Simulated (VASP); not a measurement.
Input of a VASP 6.6.1 run:

INCAR

```
  PREC = Accurate
  ENCUT = 500
  EDIFF = 1E-6
  ISMEAR = 0
  SIGMA = 0.02
  LREAL = False
  LASPH = True
  NELM = 120
  ALGO = Normal
  ISIF = 2
  LWAVE = False
  LCHARG = True
  GGA = PE
  LELF = True
  LVHAR = True
  NBANDS = 16
  GGA_COMPAT = False
```

KPOINTS

```
Automatic mesh
0
Gamma
  12 12 12
```

POSCAR

```
GaP
1.0
    0.0000000000      2.6678565202      2.6678565202
    2.6678565202      0.0000000000      2.6678565202
    2.6678565202      2.6678565202      0.0000000000
Ga P
1 1
Direct
    0.0000000000      0.0000000000      0.0000000000
    0.2500000000      0.2500000000      0.2500000000
```

Potentials or basis: VASP PAW PBE potentials, release 64 (Ga_d, P).

Run with:

```console
$ cat potpaw_PBE.64/Ga_d/POTCAR potpaw_PBE.64/P/POTCAR > POTCAR
$ mpirun -np 1 vasp_std > vasp.out
```

**Question.** Estimate the pressure.

**Answer.** 8.8 GPa.

**Question.** What does it give for the band gap on the k mesh?

**Answer.** 1.47 eV (least direct gap 2.36 eV).

Caveat: the cell stands under pressure. PBE gaps usually lie below the measured ones, often by a third to a half.

Run time: the PBE single point behind this (2 atoms in its input) needed 30 s on one MPI rank of Intel Xeon 8259CL. The host was shared, so the time is rough.
